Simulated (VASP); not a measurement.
# Ti3Sn (P1) in VASP: notebook

Ti3Sn is run at these levels: LDA; tasks: single point.

Program: VASP 6.6.1. These are calculated values, not measurements. Logs are shortened: lines on timing, memory, paths and dates and some standing lists are left out, and cuts for length are marked.

### Step 1. The cell of the first run

The typed cell holds 4 atoms: a = 4.157 Å, b = 4.157 Å, c = 4.157 Å, α = 90.00°, β = 90.00°, γ = 90.00°.

### Step 2. Single point, LDA

Input file INCAR:

```
PREC     = Accurate       # precision mode
ENCUT    = 520            # plane-wave cutoff, eV
EDIFF    = 1E-6           # SCF threshold, eV
ISMEAR   = -1             # smearing method
SIGMA    = 0.05           # smearing width, eV
LREAL    = False          # projectors in reciprocal space
LASPH    = True           # aspherical terms in the spheres
NELM     = 80             # most SCF steps
ALGO     = Normal         # electronic algorithm
ISIF     = 2              # what is computed and relaxed
LWAVE    = False          # write WAVECAR
LCHARG   = False          # write CHGCAR
GGA      = CA             # functional
NBANDS   = 33             # bands
```

Input file KPOINTS:

```
Automatic mesh
0
Gamma
  4 4 4
```

Input file POSCAR:

```
Ti3Sn
1.0
    4.1569290000      0.0000000000      0.0000000000
    0.0000000000      4.1569290000      0.0000000000
    0.0000000000      0.0000000000      4.1569290000
Ti Sn
3 1
Direct
    0.4954312868      0.5016571720      0.0121550672
    0.4969022798     -0.0110709922      0.5147565562
    0.0033772898      0.5051591547      0.5128724357
   -0.0043611122     -0.0065316690      0.0170012003
```

Potentials or basis: VASP PAW LDA potentials, release 64 (Ti_sv, Sn_d).

On the command line:

```console
$ cat potpaw_LDA.64/Ti_sv/POTCAR potpaw_LDA.64/Sn_d/POTCAR > POTCAR
$ mpirun -np 1 vasp_std > vasp.out
```

OUTCAR:

```text
PREC = Accurate
   ENCUT = 520
   EDIFF = 1E-6
   ISMEAR = -1
   LREAL = False
   LASPH = True
   NELM = 80
   ISIF = 2
   GGA = CA

 ion  position               nearest neighbor table
   1  0.495  0.502  0.012-   2 2.89   2 2.91   3 2.91   4 2.91   4 2.92   3 2.92   4 2.96   4 2.96

   2  0.497  0.989  0.515-   3 2.87   1 2.89   1 2.91   3 2.91   4 2.93   4 2.94   4 2.94   4 2.95

   3  0.003  0.505  0.513-   2 2.87   4 2.89   2 2.91   1 2.91   4 2.92   1 2.92   4 2.96   4 2.99

   4  0.996  0.993  0.017-   3 2.89   1 2.91   1 2.92   3 2.92   2 2.93   2 2.94   2 2.94   2 2.95
                             3 2.96   1 2.96   1 2.96   3 2.99

  LATTYP: Found a simple cubic cell.
 ALAT       =     4.1569290000

  Lattice vectors:

 A1 = (   4.1569290000,   0.0000000000,   0.0000000000)
 A2 = (   0.0000000000,   4.1569290000,   0.0000000000)
 A3 = (   0.0000000000,   0.0000000000,   4.1569290000)

Analysis of symmetry for initial positions (statically):
=====================================================================
 Subroutine PRICEL returns:
 Original cell was already a primitive cell.

 Routine SETGRP: Setting up the symmetry group for a
 simple cubic supercell.

 Subroutine GETGRP returns: Found  1 space group operations
 (whereof  1 operations were pure point group operations)
 out of a pool of 48 trial point group operations.

The static configuration has the point symmetry C_1 .

Analysis of symmetry for dynamics (positions and initial velocities):
=====================================================================
 Subroutine PRICEL returns:
 Original cell was already a primitive cell.

 Routine SETGRP: Setting up the symmetry group for a
 simple cubic supercell.

 Subroutine GETGRP returns: Found  1 space group operations
 (whereof  1 operations were pure point group operations)
 out of a pool of 48 trial point group operations.

The dynamic configuration has the point symmetry C_1 .

 Subroutine INISYM returns: Found  1 space group operations
 (whereof  1 operations are pure point group operations),
 and found     1 'primitive' translations

----------------------------------------------------------------------------------------

                                     Primitive cell

  volume of cell :      71.8320

  direct lattice vectors                    reciprocal lattice vectors
     4.156929000  0.000000000  0.000000000     0.240562203  0.000000000  0.000000000
     0.000000000  4.156929000  0.000000000     0.000000000  0.240562203  0.000000000
     0.000000000  0.000000000  4.156929000     0.000000000  0.000000000  0.240562203

  length of vectors
     4.156929000  4.156929000  4.156929000     0.240562203  0.240562203  0.240562203

  position of ions in fractional coordinates (direct lattice)
     0.495431287  0.501657172  0.012155067
     0.496902280  0.988929008  0.514756556
     0.003377290  0.505159155  0.512872436
     0.995638888  0.993468331  0.017001200

  ion indices of the primitive-cell ions
   primitive index   ion index
                 1           1
                 2           2
                 3           3
                 4           4

----------------------------------------------------------------------------------------

 KPOINTS: Automatic mesh

Automatic generation of k-mesh.
 Grid dimensions read from file:
 generate k-points for:    4    4    4

 Generating k-lattice:

  Cartesian coordinates                     Fractional coordinates (reciprocal lattice)
     0.060140551  0.000000000  0.000000000     0.250000000  0.000000000  0.000000000
     0.000000000  0.060140551  0.000000000     0.000000000  0.250000000  0.000000000
     0.000000000  0.000000000  0.060140551     0.000000000  0.000000000  0.250000000

  Length of vectors
     0.060140551  0.060140551  0.060140551

  Shift w.r.t. Gamma in fractional coordinates (k-lattice)
     0.000000000  0.000000000  0.000000000

 Subroutine IBZKPT returns following result:
 ===========================================

 Found     36 irreducible k-points:

 Following reciprocal coordinates:
            Coordinates               Weight
  0.000000  0.000000  0.000000      1.000000
  0.250000  0.000000  0.000000      2.000000
  0.000000  0.250000  0.000000      2.000000
  0.000000  0.000000  0.250000      2.000000
  0.500000  0.000000  0.000000      1.000000
  0.000000  0.500000  0.000000      1.000000
[... 16 lines left out ...]
  0.250000  0.250000  0.250000      2.000000
 -0.250000  0.250000  0.250000      2.000000
 [... further k-points ...]
   k-points           NKPTS =     36   k-points in BZ     NKDIM =     36   number of bands    NBANDS=     33
   number of dos      NEDOS =    301   number of ions     NIONS =      4
   total plane-waves  NPLWV =  32768
   dimension x,y,z NGX =    32 NGY =   32 NGZ =   32
   dimension x,y,z NGXF=    64 NGYF=   64 NGZF=   64
   ions per type =               3   1
   NGX,Y,Z   is equivalent  to a cutoff of  12.80, 12.80, 12.80 a.u.
   NGXF,Y,Z  is equivalent  to a cutoff of  25.60, 25.60, 25.60 a.u.
 SYSTEM =  unknown system
   PREC   = accura    normal or accurate (medium, high low for compatibility)
   ISTART =      0    job   : 0-new  1-cont  2-samecut
   ICHARG =      2    charge: 1-file 2-atom 10-const
   ISPIN  =      1    spin polarized calculation?
   LNONCOLLINEAR =      F non collinear calculations
   LSORBIT =      F    spin-orbit coupling
   LASPH  =      T    aspherical Exc in radial PAW
   ENCUT  =  520.0 eV  38.22 Ry    6.18 a.u.   7.73  7.73  7.73*2*pi/ulx,y,z
   NELM   =     80;   NELMIN=  2; NELMDL= -5     # of ELM steps
   EDIFF  = 0.1E-05   stopping-criterion for ELM
   LREAL  =      F    real-space projection
   EDIFFG = 0.1E-04   stopping-criterion for IOM
   NSW    =      0    number of steps for IOM
   IBRION =     -1    ionic relax: 0-MD 1-quasi-New 2-CG
   NFREE  =      0    steps in history (QN), initial steepest desc. (CG)
   ISIF   =      2    stress and relaxation
   ISYM   =      2    0-nonsym 1-usesym 2-fastsym
   POTIM  = 0.5000    time-step for ionic-motion
   TEBEG  =    0.0;   TEEND  =   0.0 temperature during run
   PSTRESS=    0.0 pullay stress
   NELECT =      50.0000    total number of electrons
   NUPDOWN=      -1.0000    fix difference up-down
   EMIN   =  10.00;   EMAX   =-10.00  energy-range for DOS
   EFERMI =   0.00;   METHOD = LEGACY
   ISMEAR =    -1;   SIGMA  =   0.05  broadening in eV -4-tet -1-fermi 0-gaus
   EFERMI_NEDOS =   21; number of points for ismear=-14 and -15
   IALGO  =     38    algorithm
   IMIX   =      4    mixing-type and parameters
     AMIX     =   0.40;   BMIX     =  1.00
     AMIX_MAG =   1.60;   BMIX_MAG =  1.00
  volume/ion in A,a.u.               =      17.96       121.19
  Fermi-wavevector in a.u.,A,eV,Ry     =   1.450860  2.741728 28.640199  2.104995
  Thomas-Fermi vector in A             =   2.568424
   LORBIT       =      0    0 simple, 1 ext, 2 COOP (PROOUT), +10 PAW based schemes
   GGA     = CA    functional components
   LHFCALC =     F    Hartree Fock is set to
   AEXX    =    0.0000 exact exchange contribution
   IVDW    =     0    specifies the selected vdW correction
   LEPSILON=     F    determine dielectric tensor
   LRPA    =     F    only Hartree local field effects (RPA)
 non-spin polarized calculation
  energy-cutoff  :      520.00
  volume of cell :       71.83
 maximum number of plane-waves:      1956
 NGX is ok and might be reduce to    32
   NGX = 15   NGY = 15   NGZ = 15

 number of electron      50.0000004 magnetization

 Free energy of the ion-electron system (eV)
  ---------------------------------------------------
  ext. energy  EPLUGINS =         0.00000000
  ---------------------------------------------------
  free energy    TOTEN  =       -31.36540778 eV

  energy without entropy =      -31.32386056  energy(sigma->0) =      -31.34463417

 E-fermi :   9.1208     XC(G=0): -11.8932

 val. band max:        9.1196181535   @ k =   0.2500   0.5000   0.5000
 cond. band min:       9.2101320288   @ k =  -0.2500   0.5000   0.2500
 fundamental gap:      0.0905138753
 Fermi energy:         9.1208310960

 k-point     1 :       0.0000    0.0000    0.0000
  band No.  band energies     occupation
      1     -46.9838      2.00000
      2     -46.8705      2.00000
      3     -46.8679      2.00000
      4     -23.7930      2.00000
      5     -23.7918      2.00000
      6     -23.7898      2.00000
[... 25 lines left out ...]
     32      11.8354      0.00000
     33      12.2586      0.00000

 k-point     2 :       0.2500    0.0000    0.0000
  band No.  band energies     occupation
      1     -46.9693      2.00000
      2     -46.8833      2.00000
      3     -46.8693      2.00000
      4     -23.7624      2.00000
      5     -23.7605      2.00000
      6     -23.7515      2.00000
[... 25 lines left out ...]
     32      11.6506      0.00000
     33      11.9106      0.00000

 k-point     3 :       0.0000    0.2500    0.0000
  band No.  band energies     occupation
      1     -46.9696      2.00000
      2     -46.8825      2.00000
      3     -46.8698      2.00000
      4     -23.7625      2.00000
      5     -23.7614      2.00000
      6     -23.7510      2.00000
[... 25 lines left out ...]
     32      11.6457      0.00000
     33      11.9122      0.00000

 k-point     4 :       0.0000    0.0000    0.2500
  band No.  band energies     occupation
      1     -46.9691      2.00000
      2     -46.8851      2.00000
      3     -46.8678      2.00000
      4     -23.7632      2.00000
      5     -23.7591      2.00000
      6     -23.7509      2.00000
[... 25 lines left out ...]
     32      11.6501      0.00000
     33      11.9128      0.00000

 k-point     5 :       0.5000    0.0000    0.0000
  band No.  band energies     occupation
      1     -46.9463      2.00000
      2     -46.9061      2.00000
      3     -46.8692      2.00000
      4     -23.7172      2.00000
      5     -23.7146      2.00000
      6     -23.7044      2.00000
[... 604 lines left out ...]
 k-point    22 :       0.5000    0.0000    0.5000
  band No.  band energies     occupation
      1     -46.9097      2.00000
      2     -46.9081      2.00000
      3     -46.9029      2.00000
      4     -23.8454      2.00000
      5     -23.6782      2.00000
      6     -23.6736      2.00000
[... 25 lines left out ...]
     32      10.9040      0.00000
     33      11.0669      0.00000

 k-point    23 :       0.2500    0.2500    0.2500
  band No.  band energies     occupation
      1     -46.9457      2.00000
      2     -46.8891      2.00000
      3     -46.8863      2.00000
      4     -23.8107      2.00000
      5     -23.7475      2.00000
      6     -23.7455      2.00000
[... 25 lines left out ...]
     32      11.2099      0.00000
     33      11.2406      0.00000

 k-point    24 :      -0.2500    0.2500    0.2500
  band No.  band energies     occupation
      1     -46.9458      2.00000
      2     -46.8893      2.00000
      3     -46.8861      2.00000
      4     -23.8124      2.00000
      5     -23.7463      2.00000
      6     -23.7456      2.00000
[... 25 lines left out ...]
     32      11.2030      0.00000
     33      11.2363      0.00000

 [... further k-points ...]

------------------------ aborting loop because EDIFF is reached ----------------------------------------

  FORCE on cell =-STRESS in cart. coord.  units (eV):
  Direction    XX          YY          ZZ          XY          YZ          ZX
  --------------------------------------------------------------------------------------
  -------------------------------------------------------------------------------------
  Total       -3.3398456     -3.3191699     -3.3359480      0.0084521     -0.0228755      0.0023842
  in kB      -74.4936330    -74.0324710    -74.4066979      0.1885196     -0.5102262      0.0531790
  external PRESSURE =     -74.3109340 kB  Pullay stress =       0.0000000 kB

 VOLUME and BASIS-vectors are now :
 -----------------------------------------------------------------------------
  energy-cutoff  :      520.00
  volume of cell :       71.83
      direct lattice vectors                 reciprocal lattice vectors
     4.156929000  0.000000000  0.000000000     0.240562203  0.000000000  0.000000000
     0.000000000  4.156929000  0.000000000     0.000000000  0.240562203  0.000000000
     0.000000000  0.000000000  4.156929000     0.000000000  0.000000000  0.240562203

 POSITION                                       TOTAL-FORCE (eV/Angst)
 -----------------------------------------------------------------------------------
      2.05947      2.08535      0.05053         0.056548     -0.145784      0.042365
      2.06559      4.11091      2.13981         0.001483      0.171083      0.000138
      0.01404      2.09991      2.13197        -0.113584     -0.281672      0.073653
      4.13880      4.12978      0.07067         0.055553      0.256373     -0.116156
 -----------------------------------------------------------------------------------
    total drift:                               -0.000548      0.000133      0.000107

  FREE ENERGIE OF THE ION-ELECTRON SYSTEM (eV)
  ---------------------------------------------------
  free  energy   TOTEN  =       -31.3654077815 eV

  energy  without entropy=      -31.3238605565  energy(sigma->0) =      -31.34463417
```

It took 96 s on 1 thread of Intel Xeon 8259CL, shared host; peak memory 0.2 GiB.

Results:

```
Free energy            : -31.3654 eV
Pressure               : -7.4 GPa
Largest force          : 0.313 eV/Å
Band gap on the k mesh : zero (bands 25 and 26 overlap by 0.80 eV)
```

Forces on the atoms (eV/Å):
```
Ti   0.057 -0.146  0.042
Ti   0.001  0.171  0.000
Ti  -0.114 -0.282  0.074
Sn   0.056  0.256 -0.116
```

Stress tensor (GPa, compression positive):
```
-7.45  0.02  0.01
 0.02 -7.40 -0.05
 0.01 -0.05 -7.44
```

Levels at points of the mesh, in eV from the Fermi level:
```
           k point  band 22  band 23  band 24  band 25  band 26  band 27  band 28  band 29
(0.00, 0.00, 0.00)    -1.10    -1.10    -1.10    -0.33    -0.33    -0.33     1.49     1.49
(0.50, 0.00, 0.00)    -1.82    -0.67    -0.50     0.35     0.40     0.59     0.83     1.46
(0.00, 0.50, 0.00)    -1.82    -0.68    -0.50     0.39     0.39     0.55     0.84     1.54
(0.00, 0.00, 0.50)    -1.82    -0.67    -0.50     0.36     0.39     0.60     0.83     1.46
(0.50, 0.50, 0.00)    -1.48    -0.44    -0.35    -0.34     0.55     0.56     1.27     1.30
(0.00, 0.50, 0.50)    -1.47    -0.44    -0.35    -0.35     0.56     0.56     1.27     1.30
(0.50, 0.00, 0.50)    -1.47    -0.44    -0.36    -0.36     0.56     0.56     1.28     1.32
(0.50, 0.50, 0.50)    -1.92    -1.92    -1.92     0.47     0.48     0.48     0.73     1.54
```

Caveat: the k points lie up to 0.38 Å⁻¹ apart, too coarse for converged energies and pressures of a metal; spin-orbit coupling is left out, which moves the levels of the heavy elements.

### Step 3. Single point, LDA

Input file INCAR:

```
PREC     = Accurate       # precision mode
ENCUT    = 520            # plane-wave cutoff, eV
EDIFF    = 1E-6           # SCF threshold, eV
ISMEAR   = -1             # smearing method
SIGMA    = 0.05           # smearing width, eV
LREAL    = F              # projectors in reciprocal space
LASPH    = T              # aspherical terms in the spheres
NELM     = 60             # most SCF steps
ALGO     = Normal         # electronic algorithm
ISIF     = 2              # what is computed and relaxed
LWAVE    = F              # write WAVECAR
LCHARG   = T              # write CHGCAR
LELF     = T              # ELF
LVHAR    = T            
NBANDS   = 33             # bands
```

KPOINTS is that of step 2.

Input file POSCAR:

```
Ti3Sn
1.0
    4.1569290000      0.0000000000      0.0000000000
    0.0000000000      4.1569290000      0.0000000000
    0.0000000000      0.0000000000      4.1569290000
Ti Sn
3 1
Direct
    0.4956206928      0.5011371019      0.0122952982
    0.4968988074     -0.0105045069      0.5147658893
    0.0030015204      0.5041570584      0.5131433369
   -0.0041712957     -0.0055759885      0.0165807538
```

Potentials or basis: VASP PAW LDA potentials, release 64 (Ti_sv, Sn_d).

On the command line:

```console
$ cat potpaw_LDA.64/Ti_sv/POTCAR potpaw_LDA.64/Sn_d/POTCAR > POTCAR
$ mpirun -np 1 vasp_std > vasp.out
```

Run time: 2 min. Hardware: 1 thread of Intel Xeon 8259CL, shared host; peak memory 0.2 GiB.

The run converged. Its results:

```yaml
Free_energy: -31.3686 eV
Pressure: -7.4 GPa
Largest_force: 0.269 eV/Å
Band_gap_on_the_k_mesh: zero (bands 25 and 26 overlap by 0.80 eV)
```

Forces in eV/Å, atoms in the order of the input:
```
Ti   0.052 -0.124  0.039
Ti   0.004  0.159 -0.003
Ti  -0.106 -0.240  0.060
Sn   0.050  0.205 -0.097
```

Levels at points of the mesh, in eV from the Fermi level:
| k point | band 23 | band 24 | band 25 | band 26 | band 27 | band 28 |
| --- | --- | --- | --- | --- | --- | --- |
| (0.00, 0.00, 0.00) | -1.10 | -1.09 | -0.33 | -0.33 | -0.33 | 1.49 |
| (0.50, 0.00, 0.00) | -0.67 | -0.50 | 0.36 | 0.39 | 0.59 | 0.83 |
| (0.00, 0.50, 0.00) | -0.68 | -0.50 | 0.39 | 0.39 | 0.55 | 0.83 |
| (0.00, 0.00, 0.50) | -0.67 | -0.50 | 0.36 | 0.39 | 0.59 | 0.83 |
| (0.50, 0.50, 0.00) | -0.44 | -0.35 | -0.34 | 0.55 | 0.56 | 1.28 |
| (0.00, 0.50, 0.50) | -0.44 | -0.35 | -0.35 | 0.56 | 0.56 | 1.27 |
| (0.50, 0.00, 0.50) | -0.43 | -0.35 | -0.35 | 0.56 | 0.56 | 1.28 |
| (0.50, 0.50, 0.50) | -1.92 | -1.92 | 0.47 | 0.48 | 0.48 | 0.72 |

Caveat: the k points lie up to 0.38 Å⁻¹ apart, too coarse for converged energies and pressures of a metal; spin-orbit coupling is left out, which moves the levels of the heavy elements.

### Step 4. Single point, LDA

Input file INCAR:

```
SYSTEM = Ti3Sn
PREC = Accurate
ENCUT = 520
EDIFF = 1E-6
ISMEAR = -1
SIGMA = 0.05
LREAL = .False.
LASPH = .True.
NELM = 80
ALGO = Normal
ISIF = 2
LWAVE = .False.
LCHARG = .False.
GGA = CA
NBANDS = 33
```

Input file KPOINTS:

```
Automatic mesh
0
Gamma
  4 4 4
  0 0 0
```

Input file POSCAR:

```
Ti3Sn
1.0
    4.1569290000      0.0000000000      0.0000000000
    0.0000000000      4.1569290000      0.0000000000
    0.0000000000      0.0000000000      4.1569290000
Ti Sn
3 1
Direct
    0.4958438576      0.5005440239      0.0124617701
    0.4968994423     -0.0098331326      0.5147713492
    0.0025555202      0.5030108300      0.5134484693
   -0.0039491159     -0.0045080525      0.0161037094
```

On the command line:

```console
$ cat potpaw_LDA.64/Ti_sv/POTCAR potpaw_LDA.64/Sn_d/POTCAR > POTCAR
$ mpirun -np 1 vasp_std > vasp.out
```

It took 1.8 min on 1 thread of Intel Xeon 8259CL, shared host; peak memory 0.2 GiB.

It converged, with:

| Item | Value |
| --- | --- |
| Free energy | -31.3717 eV |
| Pressure | -7.5 GPa |
| Largest force | 0.221 eV/Å |
| Band gap on the k mesh | zero (bands 25 and 26 overlap by 0.81 eV) |

Forces on the atoms (eV/Å):
```
Ti   0.046 -0.098  0.036
Ti   0.007  0.144 -0.006
Ti  -0.096 -0.194  0.045
Sn   0.043  0.148 -0.076
```

Levels at points of the mesh, in eV from the Fermi level:
| k point | band 23 | band 24 | band 25 | band 26 | band 27 | band 28 |
| --- | --- | --- | --- | --- | --- | --- |
| (0.00, 0.00, 0.00) | -1.10 | -1.09 | -0.34 | -0.34 | -0.33 | 1.49 |
| (0.50, 0.00, 0.00) | -0.67 | -0.50 | 0.37 | 0.39 | 0.58 | 0.83 |
| (0.00, 0.50, 0.00) | -0.68 | -0.50 | 0.39 | 0.39 | 0.55 | 0.83 |
| (0.00, 0.00, 0.50) | -0.67 | -0.50 | 0.37 | 0.39 | 0.59 | 0.83 |
| (0.50, 0.50, 0.00) | -0.44 | -0.35 | -0.34 | 0.55 | 0.56 | 1.28 |
| (0.00, 0.50, 0.50) | -0.44 | -0.35 | -0.35 | 0.56 | 0.56 | 1.28 |
| (0.50, 0.00, 0.50) | -0.43 | -0.35 | -0.35 | 0.56 | 0.56 | 1.29 |
| (0.50, 0.50, 0.50) | -1.92 | -1.92 | 0.47 | 0.48 | 0.48 | 0.72 |

Caveat: the k points lie up to 0.38 Å⁻¹ apart, too coarse for converged energies and pressures of a metal; spin-orbit coupling is left out, which moves the levels of the heavy elements.
